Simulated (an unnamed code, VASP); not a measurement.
## Tl in VASP and in the unnamed code

```
Tl
1.0
    -1.89623    1.89623    1.89623
     1.89623   -1.89623    1.89623
     1.89623    1.89623   -1.89623
Tl
1
Direct
  0.00000 0.00000 0.00000
```

Alike in both runs: task single point; functional LDA; k mesh 13 × 13 × 13; occupations fermi-dirac, width 0.1 eV; no spin polarisation.

|  | VASP | unnamed code |
| --- | --- | --- |
| version | VASP 6.6.1 | unnamed code |
| potentials or method | VASP PAW LDA potentials, release 64 (Tl_d), cutoff 520 eV | plane waves (420 eV) with PAW, scalar-relativistic |
| valence electrons in the cell | 13 | 13 |

|  | VASP | unnamed code | unnamed code less VASP |
| --- | --- | --- | --- |
| pressure (GPa) | 0.1 | 0.0 | -0.08 |

LDA's correlation is that of Perdew and Zunger in VASP and of Perdew and Wang (1992) in the unnamed code.

Spin-orbit coupling is off throughout.

Cost of the runs:

- unnamed code: 0.47 s of wall time on 2 threads of an Intel Xeon 6975P-C (Granite Rapids).

Each time is that of a single run on a host shared with other jobs, which can slow it. A time includes anything else that the run computed. The unnamed code was a development build.
